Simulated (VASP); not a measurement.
La4YO, 6 atoms in the cell. The structure is hexagonal, space group P-6m2 (No. 187). The conventional cell has a = 6.076 Å, b = 6.076 Å, c = 6.309 Å, α = 90.00°, β = 90.00°, γ = 120.00°. La (site symmetry mm2) has 6 La at 3.03 to 3.61 Å and 2 O at 3.04 Å and 2 Y at 3.61 Å within 4.0 Å. Within 4.8 Å of La (site symmetry -6m2) lie 3 Y at 3.51 Å and 6 La at 3.61 Å and 6 O at 4.72 Å. Y (site symmetry -6m2) has 9 La at 3.51 to 3.61 Å and 6 O at 4.72 Å within 4.8 Å. O (site symmetry -6m2) has 6 La at 3.04 Å within 4.0 Å. The cell was generated, and may not be a known phase.

* Program: VASP 6.6.1
* Task: single point
* Functional: PBE
* Potentials or basis: VASP PAW PBE potentials, release 64 (La, Y_sv, O)
* Cutoff: 600 eV
* k mesh: 3 × 3 × 3
* Occupations: gaussian, width 0.2 eV
* Spin: no spin polarisation
* Dipole correction: no
* Further INCAR settings: ALGO = Normal; EDIFF = 1e-06; NBANDS = 40

Potentials or basis: VASP PAW PBE potentials, release 64 (La, Y_sv, O).

Launch:

```console
$ cat potpaw_PBE.64/La/POTCAR potpaw_PBE.64/Y_sv/POTCAR potpaw_PBE.64/O/POTCAR > POTCAR
$ mpirun -np 1 vasp_std > vasp.out
```

Hardware: 1 thread of Intel(R) Xeon(R) Processor (Emerald Rapids), on a shared host.

Question: How long does it take, and how much memory?

Answer: Wall time 2.4 min on 1 thread of Intel(R) Xeon(R) Processor (Emerald Rapids) (shared host), peak memory 0.4 GiB. Counts: scf iterations 19, k points 6.
